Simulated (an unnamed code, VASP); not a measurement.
# One calculation of Al3CoRu2, two programs

File INCAR:

```
  PREC = Accurate
  ENCUT = 600
  EDIFF = 1E-6
  ISMEAR = 0
  SIGMA = 0.1
  LREAL = F
  LASPH = T
  NELM = 60
  ALGO = Fast
  ISIF = 3
  LWAVE = F
  LCHARG = F
  GGA = PE
  IBRION = 2
  NSW = 100
  EDIFFG = -0.01
```

The input KPOINTS:

```
regular mesh
0
Gamma
  12 12 8
```

The input POSCAR:

```
Al3CoRu2
1.0
    4.1888983506      0.0000000000      0.0000000000
   -2.0944491753      3.6276923855      0.0000000000
    0.0000000000      0.0000000000      5.1232872826
Al Co Ru
3 1 2
Direct
    0.6666666667      0.3333333333      0.8363951166
    0.3333333333      0.6666666667      0.1636048834
    0.0000000000      0.0000000000      0.5000000000
    0.0000000000      0.0000000000      0.0000000000
    0.6666666667      0.3333333333      0.3282914840
    0.3333333333      0.6666666667      0.6717085160
```

Input for the unnamed code:

```yaml
crystal:
  lattice:
    - [4.1888983506, 0.0, 0.0]
    - [-2.0944491753, 3.6276923855, 0.0]
    - [0.0, 0.0, 5.1232872826]
  atoms:
    - { symbol: Al, position: [0.6666666667, 0.3333333333, 0.8363951166] }
    - { symbol: Al, position: [0.3333333333, 0.6666666667, 0.1636048834] }
    - { symbol: Al, position: [0.0, 0.0, 0.5] }
    - { symbol: Co, position: [0.0, 0.0, 0.0] }
    - { symbol: Ru, position: [0.6666666667, 0.3333333333, 0.328291484] }
    - { symbol: Ru, position: [0.3333333333, 0.6666666667, 0.671708516] }
basis:
  ecutwfc: 420
kpoints:
  mp_grid: { grid: [12, 12, 8] }
hamiltonian:
  xc: pbe
scf:
  occupations: { method: gaussian, width: 0.1 }
output:
  forces: true
  stress: true
  eigenvalues: true
relax:
  adjacent_minimum: "off"
  f_tol: 0.01
  max_steps: 80
  cell: { stress_tol: 0.05 }
```

Alike in both runs: task relaxation of cell and atoms; functional PBE; k mesh 12 × 12 × 8; occupations gaussian, width 0.1 eV; no spin polarisation.

```csv
,VASP,unnamed code
version,VASP 6.6.1,unnamed code
potentials or method,"VASP PAW PBE potentials, release 64 (Al, Co, Ru_pv)","scalar-relativistic, plane waves, PAW"
plane-wave cutoff (eV),600,420
valence electrons in the cell,46,58
```

|  | VASP | unnamed code | unnamed code less VASP |
| --- | --- | --- | --- |
| gap on the k mesh at the Fermi level, each at its own relaxed structure (eV) | none | none | - |
| relaxed volume (Å³/atom) | 12.97 | 12.97 | 0.000 |
| relaxed length of the cell vector where the two differ most in proportion (Å) | 5.130 | 5.131 | +0.0003 |

A gap of «none» marks a metal or a gap that the smearing closes. VASP's potentials hold 46 valence electrons a cell and the unnamed code's 58, so a difference there can come from the potentials and not from the codes.

Run times:

- unnamed code: 27 s of wall time on 1 thread of an AMD EPYC 9R45 (Zen 5), started by `dft run input.yaml --threads 1 --pin off --max-ram 2560MiB --backend cpu --events-out ev --progress --plain --runs-dir out`.

Each run was timed once on a host shared with other jobs, which can slow it. The unnamed code's time covers its whole relaxation, of 4 steps. The unnamed code was a development build.
